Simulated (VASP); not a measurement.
Write the native input for VASP 6.6.1 that does the following.

- Task: single point
- Functional: BLYP
- Potentials or basis: VASP PAW PBE potentials, release 64 (Co)
- Cutoff: 520 eV
- k mesh: 15 × 15 × 15
- Occupations: fermi-dirac, width 0.1 eV
- Spin: no spin polarisation
- Dipole correction: no
- Further INCAR settings: ALGO = Normal; EDIFF = 1e-06; NBANDS = 10

The structure of Co lies in POSCAR:

```
Co
1.0
    2.2236953445      0.0000000000      0.0000000000
    0.0000000000      2.2236953445      0.0000000000
    0.0000000000      0.0000000000      2.2236953445
Co
1
Direct
    0.0000000000      0.0000000000      0.0000000000
```

This cell differs from its parent crystal: volume scaled by 0.88.

One way to write it, as run:

INCAR

```
PREC = Accurate
ENCUT = 520
EDIFF = 1E-6
ISMEAR = -1
SIGMA = 0.1
LREAL = False
LASPH = True
NELM = 80
ALGO = Normal
ISIF = 2
LWAVE = False
LCHARG = True
GGA = B5
ALDAX = 1.0
AGGAX = 1.0
AGGAC = 1.0
ALDAC = 0.0
LELF = True
LVHAR = True
NBANDS = 10
```

KPOINTS

```
regular mesh
0
Gamma
  15 15 15
```

Potentials or basis: VASP PAW PBE potentials, release 64 (Co).

The run is started by

```sh
$ cat potpaw_PBE.64/Co/POTCAR > POTCAR
$ mpirun -np 1 vasp_std > vasp.out
```

It gave:

| Item | Value |
| --- | --- |
| Pressure | 26.6 GPa |

Caveat: the PAW data sets were made with another functional, which shifts forces and pressure a little; the run has no spin polarisation.

It took 12 s on 1 thread of Intel(R) Xeon(R) Platinum 8559C (Emerald Rapids), on a shared host, peak memory 0.12 GiB.
